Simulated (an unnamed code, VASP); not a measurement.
# Two plane-wave programs on Zn4HO4

```
Zn O H
1.0
     5.60988    0.00000    0.00000
     0.00000    5.60988    0.00000
     0.00000    0.00000    3.27903
Zn O H
4 4 1
Direct
  0.18163 0.18163 0.50000
  0.81837 0.81837 0.50000
  0.68163 0.31837 0.00000
  0.31837 0.68163 0.00000
  0.81847 0.18153 0.50000
  0.18153 0.81847 0.50000
  0.68153 0.68153 0.00000
  0.31847 0.31847 0.00000
  0.99992 0.31837 0.00000
```

Alike in both runs: task single point; functional PBE; k mesh 4 × 4 × 8; occupations gaussian, width 0.05 eV; no spin polarisation.

|  | VASP | unnamed code |
| --- | --- | --- |
| version | VASP 6.6.1 | unnamed code |
| potentials or method | VASP PAW PBE potentials, release 64 (Zn, O, H) | scalar-relativistic, plane waves, PAW |
| plane-wave cutoff (eV) | 520 | 420 |
| valence electrons in the cell | 73 | 73 |

```csv
,VASP,unnamed code,unnamed code less VASP
gap on the k mesh at the Fermi level (eV),none,none,-
pressure (GPa),5.1,4.3,-0.81
"traceless stress, the component that is largest in VASP (GPa)",2.34,2.22,-0.116
rms of the force components (eV/Å),0.266,0.266,-0.0010
```

Atom by atom the forces differ by 0.004 eV/Å (rms over components). A gap of «none» marks a metal or a gap that the smearing closes.

Run times:

- unnamed code: 17 s of wall time on 4 threads of an Arm Neoverse N1, started by `dft run input.yaml --threads 4 --pin off --max-ram 8192MiB --backend cpu --events-out ev --progress --plain --runs-dir out`.

Each time is that of a single run on a host shared with other jobs, which can slow it. A run may also have computed things that aren't shown. The unnamed code was a development build.
